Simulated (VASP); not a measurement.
# LaTlS2 (P1) in VASP: relaxation of cell and atoms with PBEsol

Aim: the relaxation of cell and atoms of LaTlS2 with PBEsol.

Program: VASP 6.6.1. These are calculated values, not measurements. Logs are shortened: lines on timing, memory, paths and dates and some standing lists are left out, and cuts for length are marked.

## Step 1: The cell of the first run

The typed cell holds 8 atoms: a = 8.375 Å, b = 4.169 Å, c = 5.869 Å, α = 88.95°, β = 89.45°, γ = 89.62°.

## Step 2: Relaxation of cell and atoms, PBEsol

File INCAR:

```
SYSTEM = LaTlS2
PREC = Accurate
ENCUT = 500
EDIFF = 1E-7
ISMEAR = -1
SIGMA = 0.05
LREAL = .False.
LASPH = .True.
NELM = 200
ALGO = Normal
ISIF = 3
LWAVE = .False.
LCHARG = .False.
GGA = PS
IBRION = 2
NSW = 100
EDIFFG = -0.01
GGA_COMPAT = .False.
NELMIN = 4
LMAXMIX = 6
```

File KPOINTS:

```
regular mesh
0
Gamma
  2 4 4
  0 0 0
```

File POSCAR:

```
LaTlS2
1.0
    8.3745048428      0.0272725448      0.0404104710
    0.0136362724      4.1684258620      0.0382970578
    0.0282752766      0.0535930354      5.8687182433
Tl S La
2 4 2
Direct
   -0.0142957492     -0.0120984944      0.0021635972
    0.4972685712     -0.0116051350      0.0027893740
   -0.0050313374      0.0112371860      0.4973343188
    0.2469752705      0.4893567198      0.0020714792
    0.4992755088      0.0088480481      0.5052778471
    0.7631692690      0.4725522711     -0.0084406911
    0.2535954453      0.4784712285      0.5195417133
    0.7515692385      0.4913573210      0.4979217609
```

Potentials or basis: VASP PAW PBE potentials, release 64 (Tl_d, S, La).

Launch:

```bash
cat potpaw_PBE.64/Tl_d/POTCAR potpaw_PBE.64/S/POTCAR potpaw_PBE.64/La/POTCAR > POTCAR
mpirun -np 1 vasp_std > vasp.out
```

OUTCAR:

```text
SYSTEM = LaTlS2
   PREC = Accurate
   ENCUT = 500
   EDIFF = 1E-7
   ISMEAR = -1
   LREAL = .False.
   LASPH = .True.
   NELM = 200
   ISIF = 3
   GGA = PS
   IBRION = 2
   NSW = 100
   EDIFFG = -0.01
   NELMIN = 4

 ion  position               nearest neighbor table
   1  0.986  0.988  0.002-   6 2.74   6 2.86   3 2.91   3 2.96   4 3.01   4 3.04   2 4.09
   2  0.497  0.988  0.003-   5 2.92   4 2.95   5 2.95   4 2.96   6 3.01   6 3.09   1 4.09
   3  0.995  0.011  0.497-   8 2.85   1 2.91   7 2.93   1 2.96   8 2.98   7 3.09
   4  0.247  0.489  0.002-   7 2.83   2 2.95   2 2.96   1 3.01   1 3.04   7 3.04
   5  0.499  0.009  0.505-   7 2.83   2 2.92   8 2.93   2 2.95   8 3.01   7 3.03
   6  0.763  0.473  0.992-   1 2.74   1 2.86   8 2.90   8 2.97   2 3.01   2 3.09
   7  0.254  0.478  0.520-   5 2.83   4 2.83   3 2.93   5 3.03   4 3.04   3 3.09
   8  0.752  0.491  0.498-   3 2.85   6 2.90   5 2.93   6 2.97   3 2.98   5 3.01

  LATTYP: Found a triclinic cell.
 ALAT       =     4.1686240871
 B/A-ratio  =     3.1644723858
 C/A-ratio  =     1.7118926012
 COS(alpha) =     0.0011342089
 COS(beta)  =     0.5690709928
 COS(gamma) =     0.6360014167

  Lattice vectors:

 A1 = (  -0.0136362724,  -4.1684258620,  -0.0382970578)
 A2 = (   8.3189570214,  -8.3631722146,  -5.9049018879)
 A3 = (   0.0146390042,  -4.1148328266,   5.8304211855)

Analysis of symmetry for initial positions (statically):
=====================================================================
 Subroutine PRICEL returns:
 Original cell was already a primitive cell.

 Routine SETGRP: Setting up the symmetry group for a
 triclinic supercell.

 Subroutine GETGRP returns: Found  1 space group operations
 (whereof  1 operations were pure point group operations)
 out of a pool of  2 trial point group operations.

The static configuration has the point symmetry C_1 .

Analysis of symmetry for dynamics (positions and initial velocities):
=====================================================================
 Subroutine PRICEL returns:
 Original cell was already a primitive cell.

 Routine SETGRP: Setting up the symmetry group for a
 triclinic supercell.

 Subroutine GETGRP returns: Found  1 space group operations
 (whereof  1 operations were pure point group operations)
 out of a pool of  2 trial point group operations.

The dynamic configuration has the point symmetry C_1 .

 Subroutine INISYM returns: Found  1 space group operations
 (whereof  1 operations are pure point group operations),
 and found     1 'primitive' translations

----------------------------------------------------------------------------------------

                                     Primitive cell

  volume of cell :     204.8441

  direct lattice vectors                    reciprocal lattice vectors
     8.374504843  0.027272545  0.040410471     0.119414059 -0.000385389 -0.000571813
     0.013636272  4.168425862  0.038297058    -0.000770777  0.239921330 -0.002187244
     0.028275277  0.053593035  5.868718243    -0.000817224 -0.001562983  0.170413169

  length of vectors
     8.374646748  4.168624087  5.869031055     0.119416050  0.239932538  0.170422296

  position of ions in fractional coordinates (direct lattice)
     0.985704251  0.987901506  0.002163597
     0.497268571  0.988394865  0.002789374
     0.994968663  0.011237186  0.497334319
     0.246975271  0.489356720  0.002071479
     0.499275509  0.008848048  0.505277847
     0.763169269  0.472552271  0.991559309
     0.253595445  0.478471228  0.519541713
     0.751569238  0.491357321  0.497921761

  ion indices of the primitive-cell ions
   primitive index   ion index
                 1           1
                 2           2
                 3           3
                 4           4
                 5           5
                 6           6
                 7           7
                 8           8

----------------------------------------------------------------------------------------

 KPOINTS: regular mesh

Automatic generation of k-mesh.
 Grid dimensions read from file:
 generate k-points for:    2    4    4

 Generating k-lattice:

  Cartesian coordinates                     Fractional coordinates (reciprocal lattice)
     0.059707030 -0.000192694 -0.000285907     0.500000000 -0.000000000  0.000000000
    -0.000192694  0.059980332 -0.000546811     0.000000000  0.250000000 -0.000000000
    -0.000204306 -0.000390746  0.042603292     0.000000000  0.000000000  0.250000000

  Length of vectors
     0.059708025  0.059983134  0.042605574

  Shift w.r.t. Gamma in fractional coordinates (k-lattice)
     0.000000000  0.000000000  0.000000000

 Subroutine IBZKPT returns following result:
 ===========================================

 Found     20 irreducible k-points:

 Following reciprocal coordinates:
            Coordinates               Weight
  0.000000  0.000000  0.000000      1.000000
  0.500000  0.000000 -0.000000      1.000000
 -0.000000  0.250000  0.000000      2.000000
  0.500000  0.250000  0.000000      2.000000
 -0.000000  0.500000  0.000000      1.000000
  0.500000  0.500000  0.000000      1.000000
[... 12 lines left out ...]
 -0.000000  0.500000  0.500000      1.000000
  0.500000  0.500000  0.500000      1.000000
   k-points           NKPTS =     20   k-points in BZ     NKDIM =     20   number of bands    NBANDS=     43
   number of dos      NEDOS =    301   number of ions     NIONS =      8
   total plane-waves  NPLWV =  92160
   dimension x,y,z NGX =    64 NGY =   30 NGZ =   48
   dimension x,y,z NGXF=   128 NGYF=   60 NGZF=   96
   ions per type =               2   4   2
   NGX,Y,Z   is equivalent  to a cutoff of  12.70, 11.96, 13.60 a.u.
   NGXF,Y,Z  is equivalent  to a cutoff of  25.41, 23.93, 27.19 a.u.
 SYSTEM =  LaTlS2
   PREC   = accura    normal or accurate (medium, high low for compatibility)
   ISTART =      0    job   : 0-new  1-cont  2-samecut
   ICHARG =      2    charge: 1-file 2-atom 10-const
   ISPIN  =      1    spin polarized calculation?
   LNONCOLLINEAR =      F non collinear calculations
   LSORBIT =      F    spin-orbit coupling
   LASPH  =      T    aspherical Exc in radial PAW
   ENCUT  =  500.0 eV  36.75 Ry    6.06 a.u.  15.27  7.60 10.70*2*pi/ulx,y,z
   NELM   =    200;   NELMIN=  4; NELMDL= -5     # of ELM steps
   EDIFF  = 0.1E-06   stopping-criterion for ELM
   LREAL  =      F    real-space projection
   EDIFFG = -.1E-01   stopping-criterion for IOM
   NSW    =    100    number of steps for IOM
   IBRION =      2    ionic relax: 0-MD 1-quasi-New 2-CG
   NFREE  =      1    steps in history (QN), initial steepest desc. (CG)
   ISIF   =      3    stress and relaxation
   ISYM   =      2    0-nonsym 1-usesym 2-fastsym
   POTIM  = 0.5000    time-step for ionic-motion
   TEBEG  =    0.0;   TEEND  =   0.0 temperature during run
   PSTRESS=    0.0 pullay stress
   NELECT =      72.0000    total number of electrons
   NUPDOWN=      -1.0000    fix difference up-down
   EMIN   =  10.00;   EMAX   =-10.00  energy-range for DOS
   EFERMI =   0.00;   METHOD = LEGACY
   ISMEAR =    -1;   SIGMA  =   0.05  broadening in eV -4-tet -1-fermi 0-gaus
   EFERMI_NEDOS =   21; number of points for ismear=-14 and -15
   IALGO  =     38    algorithm
   IMIX   =      4    mixing-type and parameters
     AMIX     =   0.40;   BMIX     =  1.00
     AMIX_MAG =   1.60;   BMIX_MAG =  1.00
  volume/ion in A,a.u.               =      25.61       172.79
  Fermi-wavevector in a.u.,A,eV,Ry     =   1.155344  2.183283 18.161314  1.334819
  Thomas-Fermi vector in A             =   2.291973
   LORBIT       =      0    0 simple, 1 ext, 2 COOP (PROOUT), +10 PAW based schemes
   GGA     = PS    functional components
   LHFCALC =     F    Hartree Fock is set to
   AEXX    =    0.0000 exact exchange contribution
   IVDW    =     0    specifies the selected vdW correction
   LEPSILON=     F    determine dielectric tensor
   LRPA    =     F    only Hartree local field effects (RPA)
 conjugate gradient relaxation of ions
 non-spin polarized calculation
  energy-cutoff  :      500.00
  volume of cell :      204.84
 maximum number of plane-waves:      5216
 NGX is ok and might be reduce to    64
   NGX = 31   NGY = 15   NGZ = 21

--------------------------------------- Ionic step        1  -------------------------------------------

 number of electron      71.9999999 magnetization

 Free energy of the ion-electron system (eV)
  ---------------------------------------------------
  ext. energy  EPLUGINS =         0.00000000
  ---------------------------------------------------
  free energy    TOTEN  =       -44.06940993 eV

  energy without entropy =      -44.03945391  energy(sigma->0) =      -44.05443192

------------------------ aborting loop because EDIFF is reached ----------------------------------------

  FORCE on cell =-STRESS in cart. coord.  units (eV):
  Direction    XX          YY          ZZ          XY          YZ          ZX
  --------------------------------------------------------------------------------------
  -------------------------------------------------------------------------------------
  Total        0.6113331      0.6617811      1.3909225     -0.8808503     -0.0124936     -0.0433402
  in kB        4.7815097      5.1760864     10.8790274     -6.8895243     -0.0977178     -0.3389831
  external PRESSURE =       6.9455412 kB  Pullay stress =       0.0000000 kB
[... 107 lines left out ...]
  FREE ENERGIE OF THE ION-ELECTRON SYSTEM (eV)
  ---------------------------------------------------
  free  energy   TOTEN  =       -44.1507655764 eV

  energy  without entropy=      -44.1191193770  energy(sigma->0) =      -44.13494248

[... ionic steps 4 to 21 ...]

--------------------------------------- Ionic step       22  -------------------------------------------

 number of electron      71.9999999 magnetization

------------------------ aborting loop because EDIFF is reached ----------------------------------------

  FORCE on cell =-STRESS in cart. coord.  units (eV):
  Direction    XX          YY          ZZ          XY          YZ          ZX
  --------------------------------------------------------------------------------------
  -------------------------------------------------------------------------------------
  Total       -0.0048248      0.0182084     -0.0518043      0.0150510      0.0151550      0.0059758
  in kB       -0.0376037      0.1419136     -0.4037545      0.1173054      0.1181160      0.0465743
  external PRESSURE =      -0.0998149 kB  Pullay stress =       0.0000000 kB
[... 69 lines left out ...]
  energy  without entropy=      -44.1849444665  energy(sigma->0) =      -44.19981314

--------------------------------------- Ionic step       24  -------------------------------------------

 number of electron      71.9999999 magnetization

 Free energy of the ion-electron system (eV)
  ---------------------------------------------------
  ext. energy  EPLUGINS =         0.00000000
  ---------------------------------------------------
  free energy    TOTEN  =       -44.21475989 eV

  energy without entropy =      -44.18503619  energy(sigma->0) =      -44.19989804

 E-fermi :   6.9616     XC(G=0):  -9.9471

 val. band max:        6.9595404264   @ k =  -0.0000   0.5000   0.0000
 cond. band min:       7.0332080464   @ k =   0.5000   0.0000   0.5000
 fundamental gap:      0.0736676200
 Fermi energy:         6.9616196757

 k-point     1 :       0.0000    0.0000    0.0000
  band No.  band energies     occupation
      1     -26.4854      2.00000
      2     -26.4628      2.00000
      3     -10.7608      2.00000
      4     -10.2502      2.00000
      5     -10.2119      2.00000
      6     -10.1314      2.00000
[... 944 lines left out ...]
  FREE ENERGIE OF THE ION-ELECTRON SYSTEM (eV)
  ---------------------------------------------------
  free  energy   TOTEN  =       -44.2147598943 eV

  energy  without entropy=      -44.1850361921  energy(sigma->0) =      -44.19989804

 reached required accuracy - stopping structural energy minimisation
```

Run time: 52 min. Hardware: 1 thread of Intel Xeon Platinum 8488C (Sapphire Rapids), shared host; peak memory 0.41 GiB.

What came out:

* Free energy: -44.2148 eV
* Relaxed volume: 25.69 Å³/atom
* Relaxed cell: a = 8.347 Å, b = 4.169 Å, c = 5.906 Å, α = 90.18°, β = 90.07°, γ = 89.98°
* Space group after relaxing (to 0.1 Å): P4/mmm (No. 123)
* Energy gained by relaxing: 18.2 meV/atom
* Ionic steps: 24
* Pressure after relaxing: 0.0 GPa
* Largest force after relaxing: 0.009 eV/Å
* Band gap on the k mesh: zero (bands 36 and 37 overlap by 0.38 eV)

Forces on the atoms (eV/Å):
```
Tl   0.001  0.002  0.007
Tl   0.005  0.006  0.001
S   -0.001 -0.005 -0.004
S   -0.008 -0.001 -0.004
S    0.004 -0.001  0.000
S    0.003  0.005  0.007
La  -0.003  0.002 -0.006
La  -0.001 -0.008 -0.002
```

Step by step:
| step | energy change (eV) | largest force (eV/Å) | pressure (GPa) | volume (Å³) |
| --- | --- | --- | --- | --- |
| 1 | 0.0000 | 0.6523 | 0.69 | 204.84 |
| 2 | -0.0700 | 0.4459 | -0.52 | 208.15 |
| 3 | -0.0814 | 0.3418 | -1.16 | 210.14 |
| 4 | -0.1277 | 0.1798 | -0.09 | 205.93 |
| 5 | -0.1312 | 0.1237 | 0.33 | 204.46 |
| 6 | -0.1389 | 0.1147 | 0.05 | 205.30 |
| 7 | -0.1391 | 0.1154 | 0.00 | 205.46 |
| 8 | -0.1416 | 0.0709 | -0.05 | 205.63 |
| 9 | -0.1429 | 0.0407 | -0.11 | 205.87 |
| 10 | -0.1434 | 0.0302 | 0.12 | 205.11 |
| 11 | -0.1434 | 0.0293 | 0.09 | 205.20 |
| 12 | -0.1439 | 0.0249 | 0.04 | 205.36 |
| 13 | -0.1441 | 0.0222 | -0.01 | 205.52 |
| 14 | -0.1445 | 0.0211 | -0.02 | 205.60 |
| 15 | -0.1446 | 0.0242 | -0.03 | 205.65 |
| 16 | -0.1447 | 0.0224 | 0.02 | 205.50 |
| 17 | -0.1448 | 0.0201 | 0.09 | 205.27 |
| 18 | -0.1448 | 0.0190 | 0.08 | 205.30 |
| 19 | -0.1450 | 0.0157 | 0.05 | 205.38 |
| 20 | -0.1451 | 0.0164 | 0.00 | 205.54 |
| 21 | -0.1451 | 0.0176 | -0.01 | 205.57 |
| 22 | -0.1452 | 0.0160 | -0.01 | 205.57 |
| 23 | -0.1453 | 0.0115 | -0.01 | 205.58 |
| 24 | -0.1453 | 0.0095 | 0.00 | 205.54 |

Final structure:
```
Tl S La
1.0
     8.34737    0.00132   -0.00454
     0.00074    4.16944   -0.00621
    -0.00401   -0.00999    5.90576
Tl S La
2 4 2
Direct
  0.99905 0.98956 0.00193
  0.49896 0.98917 0.00238
  0.99906 0.99301 0.50222
  0.24934 0.48932 0.00733
  0.49895 0.99281 0.50245
  0.74904 0.48900 0.99721
  0.24910 0.49233 0.50476
  0.74904 0.49292 0.50038
```

Caveat: the k points lie up to 0.38 Å⁻¹ apart in the final cell; the PAW data sets were made with another functional, which shifts forces and pressure a little; spin-orbit coupling is left out, which moves the levels of the heavy elements.

The gap in the log of VASP goes by the Fermi energy; the results here count the filled bands.